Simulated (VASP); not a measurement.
# PdPt3S8 (P-3m1) in VASP: a series of runs

PdPt3S8 is run at these levels: PBE, PBEsol; tasks: single point.

Program: VASP 6.6.1. These are calculated values, not measurements. Logs are shortened: lines on timing, memory, paths and dates and some standing lists are left out, and cuts for length are marked.

## (1) The cell of the first run

It takes space group P-3m1 (No. 164, trigonal). The conventional cell has a = 7.144 Å, b = 7.144 Å, c = 6.460 Å, α = 90.00°, β = 90.00°, γ = 120.00°. Within 3.2 Å of Pd (site symmetry -3m) lie 6 S at 2.41 Å. Pt (site symmetry 2/m) has 6 S at 2.40 Å within 3.2 Å. S (site symmetry 3m) has 3 Pt at 2.40 Å within 3.2 Å. S (site symmetry m) has 2 Pt at 2.40 Å and 1 Pd at 2.41 Å within 3.2 Å.

## (2) Single point, PBE

Contents of INCAR:

```
ALGO = Normal ; EDIFF = 1E-7
ENCUT = 520 ; GGA = PE
ISIF = 2 ; ISMEAR = 0
LASPH = T ; LCHARG = F
LREAL = F ; LWAVE = F
NBANDS = 56 ; NELM = 100
PREC = Accurate ; SIGMA = 0.1
```

Contents of KPOINTS:

```
k-points
0
Gamma
  3 3 4
```

Contents of POSCAR:

```
PdPt3S8
1.0
    7.1443838000      0.0000000000      0.0000000000
   -3.5721919000      6.1872179000      0.0000000000
    0.0000000000      0.0000000000      6.4599378000
Pd Pt S
1 3 8
Direct
    0.0000000000      0.0000000000      0.0000000000
    0.0000000000      0.5000000000      0.0000000000
    0.5000000000      0.5000000000      0.0000000000
    0.5000000000      0.0000000000      0.0000000000
    0.3333333000      0.6666667000      0.8095100000
    0.3342440000      0.1671220000      0.8095150000
    0.8328780000      0.6657560000      0.8095150000
    0.8328780000      0.1671220000      0.8095150000
    0.1671220000      0.8328780000      0.1904850000
    0.1671220000      0.3342440000      0.1904850000
    0.6657560000      0.8328780000      0.1904850000
    0.6666667000      0.3333333000      0.1904900000
```

Potentials or basis: VASP PAW PBE potentials, release 64 (Pd, Pt, S).

Run with:

```
$ cat potpaw_PBE.64/Pd/POTCAR potpaw_PBE.64/Pt/POTCAR potpaw_PBE.64/S/POTCAR > POTCAR
$ mpirun -np 1 vasp_std > vasp.out
```

OUTCAR:

```text
EDIFF = 1E-7
   ENCUT = 520
   GGA = PE
   ISIF = 2
   ISMEAR = 0
   LASPH = T
   LREAL = F
   NELM = 100
   PREC = Accurate

 ion  position               nearest neighbor table
   1  0.000  0.000  0.000-   6 2.41   8 2.41   9 2.41  11 2.41  10 2.41   7 2.41
   2  0.000  0.500  0.000-   7 2.40  10 2.40   9 2.40   8 2.40   5 2.40  12 2.40
   3  0.500  0.500  0.000-   7 2.40  10 2.40   6 2.40  11 2.40   5 2.40  12 2.40
   4  0.500  0.000  0.000-   6 2.40   8 2.40   9 2.40  11 2.40   5 2.40  12 2.40
   5  0.333  0.667  0.810-   2 2.40   4 2.40   3 2.40
   6  0.334  0.167  0.810-   4 2.40   3 2.40   1 2.41
   7  0.833  0.666  0.810-   2 2.40   3 2.40   1 2.41
   8  0.833  0.167  0.810-   4 2.40   2 2.40   1 2.41
   9  0.167  0.833  0.190-   4 2.40   2 2.40   1 2.41
  10  0.167  0.334  0.190-   2 2.40   3 2.40   1 2.41
  11  0.666  0.833  0.190-   4 2.40   3 2.40   1 2.41
  12  0.667  0.333  0.190-   2 2.40   4 2.40   3 2.40

  LATTYP: Found a hexagonal cell.
 ALAT       =     7.1443838000
 C/A-ratio  =     0.9041980359

  Lattice vectors:

 A1 = (   7.1443838000,   0.0000000000,   0.0000000000)
 A2 = (  -3.5721919000,   6.1872179000,   0.0000000000)
 A3 = (   0.0000000000,   0.0000000000,   6.4599378000)

Analysis of symmetry for initial positions (statically):
=====================================================================
 Subroutine PRICEL returns:
 Original cell was already a primitive cell.

 Routine SETGRP: Setting up the symmetry group for a
 hexagonal supercell.

 Subroutine GETGRP returns: Found 12 space group operations
 (whereof 12 operations were pure point group operations)
 out of a pool of 24 trial point group operations.

The static configuration has the point symmetry D_3d.

Analysis of symmetry for dynamics (positions and initial velocities):
=====================================================================
 Subroutine PRICEL returns:
 Original cell was already a primitive cell.

 Routine SETGRP: Setting up the symmetry group for a
 hexagonal supercell.

 Subroutine GETGRP returns: Found 12 space group operations
 (whereof 12 operations were pure point group operations)
 out of a pool of 24 trial point group operations.

The dynamic configuration has the point symmetry D_3d.

 Subroutine INISYM returns: Found 12 space group operations
 (whereof 12 operations are pure point group operations),
[... 110 lines left out ...]
   TEBEG  =    0.0;   TEEND  =   0.0 temperature during run
   PSTRESS=    0.0 pullay stress
   NELECT =      88.0000    total number of electrons
   NUPDOWN=      -1.0000    fix difference up-down
   EMIN   =  10.00;   EMAX   =-10.00  energy-range for DOS
   EFERMI =   0.00;   METHOD = LEGACY
   ISMEAR =     0;   SIGMA  =   0.10  broadening in eV -4-tet -1-fermi 0-gaus
   EFERMI_NEDOS =   21; number of points for ismear=-14 and -15
   IALGO  =     38    algorithm
   IMIX   =      4    mixing-type and parameters
     AMIX     =   0.40;   BMIX     =  1.00
     AMIX_MAG =   1.60;   BMIX_MAG =  1.00
  volume/ion in A,a.u.               =      23.80       160.58
  Fermi-wavevector in a.u.,A,eV,Ry     =   1.105791  2.089641 16.636834  1.222773
  Thomas-Fermi vector in A             =   2.242283
   LORBIT       =      0    0 simple, 1 ext, 2 COOP (PROOUT), +10 PAW based schemes
   GGA     = PE    functional components
   LHFCALC =     F    Hartree Fock is set to
   AEXX    =    0.0000 exact exchange contribution
   IVDW    =     0    specifies the selected vdW correction
   LEPSILON=     F    determine dielectric tensor
   LRPA    =     F    only Hartree local field effects (RPA)
 non-spin polarized calculation
 Gauss-broadening in eV      SIGMA  =   0.10
  energy-cutoff  :      520.00
  volume of cell :      285.55
 maximum number of plane-waves:      7740
 NGX is ok and might be reduce to    54
   NGX = 27   NGY = 27   NGZ = 25

 number of electron      88.0000000 magnetization

 Free energy of the ion-electron system (eV)
  ---------------------------------------------------
  ext. energy  EPLUGINS =         0.00000000
  ---------------------------------------------------
  free energy    TOTEN  =       -60.39288356 eV

  energy without entropy =      -60.39288356  energy(sigma->0) =      -60.39288356

 E-fermi :   3.6169     XC(G=0):  -8.9121

 val. band max:        3.1258155258   @ k =   0.3333   0.3333   0.0000
 cond. band min:       4.4650691387   @ k =   0.3333   0.3333   0.0000
 fundamental gap:      1.3392536128
 Fermi energy:         3.6169228844

 k-point     1 :       0.0000    0.0000    0.0000
  band No.  band energies     occupation
      1     -10.8909      2.00000
      2      -9.3391      2.00000
      3      -9.2887      2.00000
      4      -9.2887      2.00000
      5      -9.0740      2.00000
      6      -8.9921      2.00000
[... 579 lines left out ...]
     55      10.0717      0.00000
     56      10.3496      0.00000

------------------------ aborting loop because EDIFF is reached ----------------------------------------

  FORCE on cell =-STRESS in cart. coord.  units (eV):
  Direction    XX          YY          ZZ          XY          YZ          ZX
  --------------------------------------------------------------------------------------
  -------------------------------------------------------------------------------------
  Total       -0.6627514     -0.6627514     -0.4908333     -0.0000000      0.0000000      0.0000000
  in kB       -3.7185422     -3.7185422     -2.7539503     -0.0000000      0.0000000      0.0000000
  external PRESSURE =      -3.3970116 kB  Pullay stress =       0.0000000 kB

 VOLUME and BASIS-vectors are now :
 -----------------------------------------------------------------------------
  energy-cutoff  :      520.00
  volume of cell :      285.55
      direct lattice vectors                 reciprocal lattice vectors
     7.144383800  0.000000000  0.000000000     0.139970084  0.080811765  0.000000000
    -3.572191900  6.187217900  0.000000000     0.000000000  0.161623530  0.000000000
     0.000000000  0.000000000  6.459937800     0.000000000  0.000000000  0.154800252

 POSITION                                       TOTAL-FORCE (eV/Angst)
 -----------------------------------------------------------------------------------
      0.00000      0.00000      0.00000        -0.000000     -0.000000      0.000000
     -1.78610      3.09361      0.00000        -0.000000     -0.000000      0.000000
      1.78610      3.09361      0.00000        -0.000000     -0.000000      0.000000
      3.57219      0.00000      0.00000        -0.000000     -0.000000      0.000000
     -0.00000      4.12481      5.22938        -0.000000     -0.000000      0.044405
      1.79098      1.03402      5.22942         0.011160      0.006443      0.041735
      3.57219      4.11918      5.22942         0.000000     -0.012886      0.041735
      5.35341      1.03402      5.22942        -0.011160      0.006443      0.041735
     -1.78122      5.15320      1.23052         0.011160     -0.006443     -0.041735
      0.00000      2.06804      1.23052        -0.000000      0.012886     -0.041735
      1.78122      5.15320      1.23052        -0.011160     -0.006443     -0.041735
      3.57219      2.06241      1.23055        -0.000000     -0.000000     -0.044405
 -----------------------------------------------------------------------------------
    total drift:                                0.000000     -0.000000      0.000000

  FREE ENERGIE OF THE ION-ELECTRON SYSTEM (eV)
  ---------------------------------------------------
  free  energy   TOTEN  =       -60.3928835551 eV

  energy  without entropy=      -60.3928835551  energy(sigma->0) =      -60.39288356
```

stdout:

```text
POSCAR found type information on POSCAR PdPtS
 POSCAR found :  3 types and      12 ions
 scaLAPACK will be used
 LDA part: xc-table for (Slater+PW92), standard interpolation
 POSCAR, INCAR and KPOINTS ok, starting setup
 FFT: planning ... GRIDC
 FFT: planning ... GRID_SOFT
 FFT: planning ... GRID
 WAVECAR not read
 entering main loop
```

Run time: 1.8 min. Hardware: 1 thread of Intel Xeon 6975P-C (Granite Rapids), shared host; peak memory 0.44 GiB.

What came out:

```
Free energy            : -60.3929 eV
Pressure               : -0.3 GPa
Largest force          : 0.044 eV/Å
Band gap on the k mesh : 1.34 eV, direct
```

Forces in eV/Å, atoms in the order of the input:
```
Pd   0.000  0.000  0.000
Pt   0.000  0.000  0.000
Pt   0.000  0.000  0.000
Pt   0.000  0.000  0.000
S    0.000  0.000  0.044
S    0.011  0.006  0.042
S    0.000 -0.013  0.042
S   -0.011  0.006  0.042
S    0.011 -0.006 -0.042
S    0.000  0.013 -0.042
S   -0.011 -0.006 -0.042
S    0.000  0.000 -0.044
```

Levels at points of the mesh, in eV from the valence-band top:
| k point | band 40 | band 41 | band 42 | band 43 | band 44 | band 45 | band 46 | band 47 | band 48 | band 49 |
| --- | --- | --- | --- | --- | --- | --- | --- | --- | --- | --- |
| (0.00, 0.00, 0.00) | -1.63 | -1.03 | -0.40 | -0.37 | -0.37 | 2.08 | 2.08 | 2.50 | 2.72 | 2.72 |
| (0.00, 0.00, 0.50) | -1.36 | -1.13 | -0.77 | -0.39 | -0.39 | 2.12 | 2.12 | 2.63 | 2.71 | 2.71 |

Caveat: spin-orbit coupling is left out, which moves the levels of the heavy elements; this functional lacks dispersion, which binds the layers, so the pressure and a relaxed spacing across them are unreliable. A k mesh can miss the band edges.

## (3) Single point, PBE

Contents of INCAR:

```
SYSTEM = PdPt3S8
  ALGO = Normal
  EDIFF = 1E-7
  ENCUT = 520
  GGA = PE
  ISIF = 2
  ISMEAR = 0
  LASPH = .True.
  LCHARG = .True.
  LELF = .True.
  LREAL = .False.
  LVHAR = .True.
  LWAVE = .False.
  NBANDS = 56
  NELM = 80
  PREC = Accurate
  SIGMA = 0.02
```

Contents of KPOINTS:

```
k-points
0
Gamma
  6 6 4
  0 0 0
```

Contents of POSCAR:

```
PdPt3S8
1.0
    7.1443838201      0.0000000000      0.0000000000
   -3.5721919100      6.1872178826      0.0000000000
    0.0000000000      0.0000000000      6.4599378000
Pd Pt S
1 3 8
Direct
    0.0000000000      0.0000000000      0.0000000000
    0.0000000000      0.5000000000      0.0000000000
    0.5000000000      0.5000000000      0.0000000000
    0.5000000000      0.0000000000      0.0000000000
    0.3333333333      0.6666666667      0.8095100000
    0.3342440000      0.1671220000      0.8095150000
    0.8328780000      0.6657560000      0.8095150000
    0.8328780000      0.1671220000      0.8095150000
    0.1671220000      0.8328780000      0.1904850000
    0.1671220000      0.3342440000      0.1904850000
    0.6657560000      0.8328780000      0.1904850000
    0.6666666667      0.3333333333      0.1904900000
```

Potentials or basis: VASP PAW PBE potentials, release 64 (Pd, Pt, S).

Run with:

```
$ cat potpaw_PBE.64/Pd/POTCAR potpaw_PBE.64/Pt/POTCAR potpaw_PBE.64/S/POTCAR > POTCAR
$ mpirun -np 1 vasp_std > vasp.out
```

Wall time 4.8 min (1 thread of Intel Xeon 6975P-C (Granite Rapids), shared host); peak memory 0.55 GiB.

The run converged. Its results:

```yaml
Free_energy: -60.3907 eV
Pressure: -0.3 GPa
Largest_force: 0.037 eV/Å
Band_gap_on_the_k_mesh: 1.09 eV, indirect (least direct gap 1.21 eV)
```

Forces on the atoms (eV/Å):
```
Pd   0.000  0.000  0.000
Pt   0.000  0.000  0.000
Pt   0.000  0.000  0.000
Pt   0.000  0.000  0.000
S    0.000  0.000  0.037
S    0.008  0.005  0.034
S    0.000 -0.009  0.034
S   -0.008  0.005  0.034
S    0.008 -0.005 -0.034
S    0.000  0.009 -0.034
S   -0.008 -0.005 -0.034
S    0.000  0.000 -0.037
```

Stress tensor (GPa, compression positive):
```
-0.39  0.00  0.00
 0.00 -0.39  0.00
 0.00  0.00 -0.25
```

Levels at points of the mesh, in eV from the valence-band top:
```tsv
k point	band 41	band 42	band 43	band 44	band 45	band 46	band 47	band 48
(0.00, 0.00, 0.00)	-1.03	-0.40	-0.37	-0.37	2.08	2.08	2.50	2.72
(0.50, 0.00, 0.00)	-0.44	-0.33	-0.29	-0.22	1.12	1.62	1.67	1.77
(0.00, 0.00, 0.50)	-1.13	-0.77	-0.39	-0.39	2.12	2.12	2.63	2.71
(0.50, 0.00, 0.50)	-0.47	-0.45	-0.44	-0.26	1.10	1.59	1.70	1.81
```

Caveat: spin-orbit coupling is left out, which moves the levels of the heavy elements; this functional lacks dispersion, which binds the layers, so the pressure and a relaxed spacing across them are unreliable. A k mesh can miss the band edges.

## (4) Single point, PBE

Contents of INCAR:

```
PREC     = Accurate       # precision mode
ENCUT    = 520            # plane-wave cutoff, eV
EDIFF    = 1E-7           # SCF threshold, eV
ISMEAR   = 0              # smearing method
SIGMA    = 0.02           # smearing width, eV
LREAL    = F              # projectors in reciprocal space
LASPH    = T              # aspherical terms in the spheres
NELM     = 100            # most SCF steps
ALGO     = Normal         # electronic algorithm
ISIF     = 2              # what is computed and relaxed
LWAVE    = F              # write WAVECAR
LCHARG   = F              # write CHGCAR
GGA      = PE             # functional
NBANDS   = 56             # bands
```

Contents of KPOINTS:

```
regular mesh
0
Gamma
  6 6 4
```

POSCAR is that of step 3.

Run with:

```
$ cat potpaw_PBE.64/Pd/POTCAR potpaw_PBE.64/Pt/POTCAR potpaw_PBE.64/S/POTCAR > POTCAR
$ mpirun -np 1 vasp_std > vasp.out
```

Run time: 13 min. Hardware: 1 thread of Oxide Virtual Turin-like, shared host; peak memory 0.54 GiB.

It converged, with:

* Free energy: -60.3907 eV
* Pressure: -0.3 GPa
* Largest force: 0.037 eV/Å
* Band gap on the k mesh: 1.09 eV, indirect (least direct gap 1.21 eV)

Forces in eV/Å, atoms in the order of the input:
```
Pd   0.000  0.000  0.000
Pt   0.000  0.000  0.000
Pt   0.000  0.000  0.000
Pt   0.000  0.000  0.000
S    0.000  0.000  0.037
S    0.008  0.005  0.034
S    0.000 -0.009  0.034
S   -0.008  0.005  0.034
S    0.008 -0.005 -0.034
S    0.000  0.009 -0.034
S   -0.008 -0.005 -0.034
S    0.000  0.000 -0.037
```

Stress tensor (GPa, compression positive):
```
-0.39  0.00  0.00
 0.00 -0.39  0.00
 0.00  0.00 -0.25
```

Levels at points of the mesh, in eV from the valence-band top:
```csv
k point,band 40,band 41,band 42,band 43,band 44,band 45,band 46,band 47,band 48,band 49
"(0.00, 0.00, 0.00)",-1.63,-1.03,-0.40,-0.37,-0.37,2.08,2.08,2.50,2.72,2.72
"(0.50, 0.00, 0.00)",-0.49,-0.44,-0.33,-0.29,-0.22,1.12,1.62,1.67,1.77,1.79
"(0.00, 0.00, 0.50)",-1.36,-1.13,-0.77,-0.39,-0.39,2.12,2.12,2.63,2.71,2.71
"(0.50, 0.00, 0.50)",-0.54,-0.47,-0.45,-0.44,-0.26,1.10,1.59,1.70,1.81,1.90
```

Caveat: spin-orbit coupling is left out, which moves the levels of the heavy elements; this functional lacks dispersion, which binds the layers, so the pressure and a relaxed spacing across them are unreliable. A k mesh can miss the band edges.

(Continued in part 2 of 2.)
